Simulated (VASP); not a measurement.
# NdHf in VASP: notebook

The runs below take NdHf through single point, with PBE.

Program: VASP 6.6.1. These are calculated values, not measurements. Logs are shortened: lines on timing, memory, paths and dates and some standing lists are left out, and cuts for length are marked.

## 1. The cell of the first run

The structure is hexagonal, space group P6/mmm (No. 191). The conventional cell has a = 3.190 Å, b = 3.190 Å, c = 6.313 Å, α = 90.00°, β = 90.00°, γ = 120.00°. Within 4.2 Å of Nd (site symmetry 6/mmm) lie 2 Hf at 3.16 Å and 6 Nd at 3.19 Å. Hf (site symmetry 6/mmm) has 2 Nd at 3.16 Å and 6 Hf at 3.19 Å within 4.2 Å.

## 2. Single point, PBE

Contents of INCAR:

```
SYSTEM = NdHf
PREC = Accurate
ENCUT = 520
EDIFF = 1E-6
ISMEAR = 0
SIGMA = 0.2
LREAL = .False.
LASPH = .True.
NELM = 100
ALGO = Normal
ISIF = 2
LWAVE = .False.
LCHARG = .False.
GGA = PE
NBANDS = 19
```

Contents of KPOINTS:

```
Automatic mesh
0
Gamma
  7 7 3
  0 0 0
```

Contents of POSCAR:

```
NdHf
1.0
    3.1903748363      0.0000000000      0.0000000000
   -1.5951874182      2.7629456558      0.0000000000
    0.0000000000      0.0000000000      6.3129805264
Nd Hf
1 1
Direct
    0.0000000000      0.0000000000      0.0000000000
    0.0000000000      0.0000000000      0.5000000000
```

Potentials or basis: VASP PAW PBE potentials, release 64 (Nd, Hf_pv).

Started as:

```console
> cat potpaw_PBE.64/Nd/POTCAR potpaw_PBE.64/Hf_pv/POTCAR > POTCAR
> mpirun -np 1 vasp_std > vasp.out
```

OUTCAR:

```text
SYSTEM = NdHf
   PREC = Accurate
   ENCUT = 520
   EDIFF = 1E-6
   ISMEAR = 0
   LREAL = .False.
   LASPH = .True.
   NELM = 100
   ISIF = 2
   GGA = PE

 ion  position               nearest neighbor table
   1  0.000  0.000  0.000-   2 3.16   2 3.16
   2  0.000  0.000  0.500-   1 3.16   1 3.16

  LATTYP: Found a hexagonal cell.
 ALAT       =     3.1903748363
 C/A-ratio  =     1.9787582495

  Lattice vectors:

 A1 = (   3.1903748363,   0.0000000000,   0.0000000000)
 A2 = (  -1.5951874182,   2.7629456558,   0.0000000000)
 A3 = (   0.0000000000,   0.0000000000,   6.3129805264)

Analysis of symmetry for initial positions (statically):
=====================================================================
 Subroutine PRICEL returns:
 Original cell was already a primitive cell.

 Routine SETGRP: Setting up the symmetry group for a
 hexagonal supercell.

 Subroutine GETGRP returns: Found 24 space group operations
 (whereof 24 operations were pure point group operations)
 out of a pool of 24 trial point group operations.

The static configuration has the point symmetry D_6h.

Analysis of symmetry for dynamics (positions and initial velocities):
=====================================================================
 Subroutine PRICEL returns:
 Original cell was already a primitive cell.

 Routine SETGRP: Setting up the symmetry group for a
 hexagonal supercell.

 Subroutine GETGRP returns: Found 24 space group operations
 (whereof 24 operations were pure point group operations)
 out of a pool of 24 trial point group operations.

The dynamic configuration has the point symmetry D_6h.

 Subroutine INISYM returns: Found 24 space group operations
 (whereof 24 operations are pure point group operations),
 and found     1 'primitive' translations

----------------------------------------------------------------------------------------

                                     Primitive cell

  volume of cell :      55.6479

  direct lattice vectors                    reciprocal lattice vectors
     3.190374836  0.000000000  0.000000000     0.313442793  0.180966281  0.000000000
    -1.595187418  2.762945656  0.000000000     0.000000000  0.361932562  0.000000000
     0.000000000  0.000000000  6.312980526     0.000000000  0.000000000  0.158403783

  length of vectors
     3.190374836  3.190374836  6.312980526     0.361932562  0.361932562  0.158403783

[... 68 lines left out ...]
   LASPH  =      T    aspherical Exc in radial PAW
   ENCUT  =  520.0 eV  38.22 Ry    6.18 a.u.   5.93  5.93 11.74*2*pi/ulx,y,z
   NELM   =    100;   NELMIN=  2; NELMDL= -5     # of ELM steps
   EDIFF  = 0.1E-05   stopping-criterion for ELM
   LREAL  =      F    real-space projection
   EDIFFG = 0.1E-04   stopping-criterion for IOM
   NSW    =      0    number of steps for IOM
   IBRION =     -1    ionic relax: 0-MD 1-quasi-New 2-CG
   NFREE  =      0    steps in history (QN), initial steepest desc. (CG)
   ISIF   =      2    stress and relaxation
   ISYM   =      2    0-nonsym 1-usesym 2-fastsym
   POTIM  = 0.5000    time-step for ionic-motion
   TEBEG  =    0.0;   TEEND  =   0.0 temperature during run
   PSTRESS=    0.0 pullay stress
   NELECT =      24.0000    total number of electrons
   NUPDOWN=      -1.0000    fix difference up-down
   EMIN   =  10.00;   EMAX   =-10.00  energy-range for DOS
   EFERMI =   0.00;   METHOD = LEGACY
   ISMEAR =     0;   SIGMA  =   0.20  broadening in eV -4-tet -1-fermi 0-gaus
   EFERMI_NEDOS =   21; number of points for ismear=-14 and -15
   IALGO  =     38    algorithm
   IMIX   =      4    mixing-type and parameters
     AMIX     =   0.40;   BMIX     =  1.00
     AMIX_MAG =   1.60;   BMIX_MAG =  1.00
  volume/ion in A,a.u.               =      27.82       187.77
  Fermi-wavevector in a.u.,A,eV,Ry     =   1.236884  2.337372 20.815319  1.529883
  Thomas-Fermi vector in A             =   2.371474
   LORBIT       =      0    0 simple, 1 ext, 2 COOP (PROOUT), +10 PAW based schemes
   GGA     = PE    functional components
   LHFCALC =     F    Hartree Fock is set to
   AEXX    =    0.0000 exact exchange contribution
   IVDW    =     0    specifies the selected vdW correction
   LEPSILON=     F    determine dielectric tensor
   LRPA    =     F    only Hartree local field effects (RPA)
 non-spin polarized calculation
 Gauss-broadening in eV      SIGMA  =   0.20
  energy-cutoff  :      520.00
  volume of cell :       55.65
 maximum number of plane-waves:      1515
 NGX is ok and might be reduce to    24
   NGX = 11   NGY = 11   NGZ = 23

 number of electron      23.9999999 magnetization

 Free energy of the ion-electron system (eV)
  ---------------------------------------------------
  ext. energy  EPLUGINS =         0.00000000
  ---------------------------------------------------
  free energy    TOTEN  =       -14.08245905 eV

  energy without entropy =      -13.77474412  energy(sigma->0) =      -13.92860158

 E-fermi :   4.5704     XC(G=0): -10.5855

 val. band max:        4.5701202029   @ k =   0.2857   0.2857   0.0000
 cond. band min:       4.5817811277   @ k =   0.2857   0.0000   0.0000
 fundamental gap:      0.0116609248
 Fermi energy:         4.5703678445

 k-point     1 :       0.0000    0.0000    0.0000
  band No.  band energies     occupation
      1     -32.4217      2.00000
      2     -26.4719      2.00000
      3     -25.9895      2.00000
      4     -25.9895      2.00000
      5     -13.7766      2.00000
      6     -12.2938      2.00000
[... 329 lines left out ...]
      6     -13.7355      2.00000
[... 11 lines left out ...]
     18       5.2997      0.00000
     19       5.8231      0.00000

------------------------ aborting loop because EDIFF is reached ----------------------------------------

  FORCE on cell =-STRESS in cart. coord.  units (eV):
  Direction    XX          YY          ZZ          XY          YZ          ZX
  --------------------------------------------------------------------------------------
  -------------------------------------------------------------------------------------
  Total       -3.3303855     -3.3303855     -2.1108135      0.0000000      0.0000000     -0.0000000
  in kB      -95.8863066    -95.8863066    -60.7731771      0.0000000      0.0000000     -0.0000000
  external PRESSURE =     -84.1819301 kB  Pullay stress =       0.0000000 kB

 VOLUME and BASIS-vectors are now :
 -----------------------------------------------------------------------------
  energy-cutoff  :      520.00
  volume of cell :       55.65
      direct lattice vectors                 reciprocal lattice vectors
     3.190374836  0.000000000  0.000000000     0.313442793  0.180966281  0.000000000
    -1.595187418  2.762945656  0.000000000     0.000000000  0.361932562  0.000000000
     0.000000000  0.000000000  6.312980526     0.000000000  0.000000000  0.158403783

 POSITION                                       TOTAL-FORCE (eV/Angst)
 -----------------------------------------------------------------------------------
      0.00000      0.00000      0.00000         0.000000      0.000000      0.000000
      0.00000      0.00000      3.15649        -0.000000      0.000000      0.000000
 -----------------------------------------------------------------------------------
    total drift:                                0.000000      0.000000      0.000000

  FREE ENERGIE OF THE ION-ELECTRON SYSTEM (eV)
  ---------------------------------------------------
  free  energy   TOTEN  =       -14.0824590483 eV

  energy  without entropy=      -13.7747441210  energy(sigma->0) =      -13.92860158
```

OSZICAR:

```text
N       E                     dE             d eps       ncg     rms          rms(c)
DAV:   1     0.167848190709E+03    0.16785E+03   -0.11029E+04   720   0.303E+03
DAV:   2     0.541615007794E+01   -0.16243E+03   -0.15504E+03   928   0.397E+02
DAV:   3    -0.160585700110E+02   -0.21475E+02   -0.20125E+02  1037   0.161E+02
DAV:   4    -0.173696657476E+02   -0.13111E+01   -0.12278E+01  1202   0.312E+01
[... 33 lines left out ...]
DAV:  38    -0.140824608599E+02    0.25638E-06   -0.24389E-05   426   0.386E-02    0.239E-03
DAV:  39    -0.140824599402E+02    0.91963E-06   -0.19189E-05   378   0.354E-02    0.142E-02
DAV:  40    -0.140824598018E+02    0.13842E-06   -0.15118E-05   346   0.309E-02    0.175E-03
DAV:  41    -0.140824590097E+02    0.79216E-06   -0.11517E-05   322   0.283E-02    0.110E-02
DAV:  42    -0.140824590483E+02   -0.38658E-07   -0.90282E-06   322   0.241E-02
   1 F= -.14082459E+02 E0= -.13928602E+02  d E =-.307715E+00
```

stdout:

```text
POSCAR found type information on POSCAR NdHf
 POSCAR found :  2 types and       2 ions
 scaLAPACK will be used
 LDA part: xc-table for (Slater+PW92), standard interpolation
 POSCAR, INCAR and KPOINTS ok, starting setup
 FFT: planning ... GRIDC
 FFT: planning ... GRID_SOFT
 FFT: planning ... GRID
 WAVECAR not read
 entering main loop
```

It used 130 s of CPU time on 1 thread of AMD EPYC 7R13 Processor (Zen 3), on a shared host.

What came out:

* Free energy: -14.0825 eV
* Pressure: -8.4 GPa
* Band gap on the k mesh: zero (band 12 reaches 4.62 eV, above the bottom of band 13 at 4.46 eV)

Caveat: spin-orbit coupling is left out, which moves the levels of the heavy elements; without U or exact exchange the f levels are misplaced, which can close gaps and shift moments and volumes. Spin polarisation is off, so any magnetic state and its effect on volume and gap are missing.

## 3. Single point, PBE

This run uses another cell than the first one, of 27.58 Å³/atom, 0.991 times its volume.

Contents of INCAR:

```
ALGO = Normal
EDIFF = 1E-6
ENCUT = 520
GGA = PE
ISIF = 2
ISMEAR = 0
LASPH = True
LCHARG = True
LELF = True
LREAL = False
LVHAR = True
LWAVE = False
NBANDS = 19
NELM = 100
PREC = Accurate
SIGMA = 0.2
```

Contents of KPOINTS:

```
k-points
0
Gamma
  7 7 4
```

Contents of POSCAR:

```
NdHf
1.0
    3.1743607414     -0.0000000027      0.0000000000
   -1.5871803684      2.7490770442      0.0000000000
    0.0000000000      0.0000000000      6.3217526753
Nd Hf
1 1
Direct
    0.0000000000      0.0000000000      0.8280596798
    0.0000000000      0.0000000000      0.3280163102
```

Potentials or basis: VASP PAW PBE potentials, release 64 (Nd, Hf_pv).

Started as:

```console
> cat potpaw_PBE.64/Nd/POTCAR potpaw_PBE.64/Hf_pv/POTCAR > POTCAR
> mpirun -np 1 vasp_std > vasp.out
```

Wall time 84 s (1 thread of AMD EPYC 7R13 (Zen 3), shared host); peak memory 0.17 GiB.

The run converged. Its results:

```yaml
Free_energy: -14.1036 eV
Pressure: -8.1 GPa
Band_gap_on_the_k_mesh: zero (band 12 reaches 4.68 eV, above the bottom of band 13 at 4.53 eV)
```

Stress tensor (GPa, compression positive):
```
-9.23  0.00  0.00
 0.00 -9.23  0.00
 0.00  0.00 -5.93
```

Levels at points of the mesh, in eV from the Fermi level:
| k point | band 9 | band 10 | band 11 | band 12 | band 13 | band 14 | band 15 | band 16 |
| --- | --- | --- | --- | --- | --- | --- | --- | --- |
| (0.00, 0.00, 0.00) | -1.50 | -1.02 | -0.34 | -0.06 | 0.15 | 0.15 | 0.42 | 0.42 |
| (0.00, 0.00, 0.50) | -2.29 | -0.34 | -0.25 | -0.21 | 0.15 | 0.15 | 0.39 | 0.39 |

Caveat: spin-orbit coupling is left out, which moves the levels of the heavy elements; without U or exact exchange the f levels are misplaced, which can close gaps and shift moments and volumes. Spin polarisation is off, so any magnetic state and its effect on volume and gap are missing.
